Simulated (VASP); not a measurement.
NbAl2N3:

```
CELL_PARAMETERS angstrom
3.59007 0.00000 0.00000
-1.79504 3.10909 0.00000
0.00000 0.00000 6.70950
ATOMIC_POSITIONS crystal
Al 0.66667 0.33333 0.24807
Al 0.66667 0.33333 0.75193
Nb 0.00000 0.00000 0.00000
N 0.00000 0.00000 0.50000
N 0.33333 0.66667 0.00000
N 0.33333 0.66667 0.50000
```

The cell was generated, and may not be a known phase.

- Program: VASP 6.6.1
- Task: relaxation of cell and atoms
- Functional: PBE
- Potentials or basis: VASP PAW PBE potentials, release 64 (Al, Nb_sv, N)
- Cutoff: 600 eV
- k mesh: 4 × 4 × 2
- Occupations: gaussian, width 0.15 eV
- Spin: no spin polarisation

At the start: pressure 0.3 GPa; volume 12.48 Å³/atom.

Question: How do energy, volume and symmetry change on relaxing?

Answer: Over 14 steps the energy falls by 491.7 meV/atom and the volume is 12.52 Å³/atom (+0.3 %); space group P-6m2 (No. 187, to 0.1 Å) before and after.

Step by step:
```
step  energy change (eV)  largest force (eV/Å)  pressure (GPa)  volume (Å³)
   1              0.0000                3.9031            0.29        74.89
   2             -1.3874                3.2543           -3.84        75.12
   3             -1.5468                6.7719            4.83        75.64
   4             -2.5736                1.7190           -5.25        75.33
   5             -2.7448                1.6050           -2.47        75.50
   6             -2.8173                0.0393           -4.23        75.43
   7             -2.8210                0.2147           -4.00        75.44
   8             -2.7856                0.0843           11.37        70.88
   9             -2.9211                0.1409            2.47        73.27
  10             -2.9417                0.4295           -0.04        75.14
  11             -2.9440                0.2982            0.54        74.67
  12             -2.9490                0.0497           -0.82        75.54
  13             -2.9491                0.0825           -0.64        75.42
  14             -2.9503                0.0787            0.42        75.14
```

Final structure:
```
Al Nb N
1.0
     3.44768    0.00000    0.00000
    -1.72384    2.98578    0.00000
     0.00000    0.00000    7.29971
Al Nb N
2 1 3
Direct
  0.66667 0.33333 0.33066
  0.66667 0.33333 0.66934
  0.00000 0.00000 0.00000
  0.00000 0.00000 0.50000
  0.33333 0.66667 0.00000
  0.33333 0.66667 0.50000
```

Caveat: the k points lie up to 0.53 Å⁻¹ apart in the final cell, too coarse for converged energies and pressures of a metal; the relaxation stopped at a loose force limit of 0.08 eV/Å, so its end isn't a converged minimum.

The PBE cell relaxation behind this (6 atoms in its input) took 4.7 min of wall time on one MPI rank of Intel Xeon 8481C. The command was `mpirun -np 1 vasp_std > vasp.out`. The host was shared, so the time is rough.
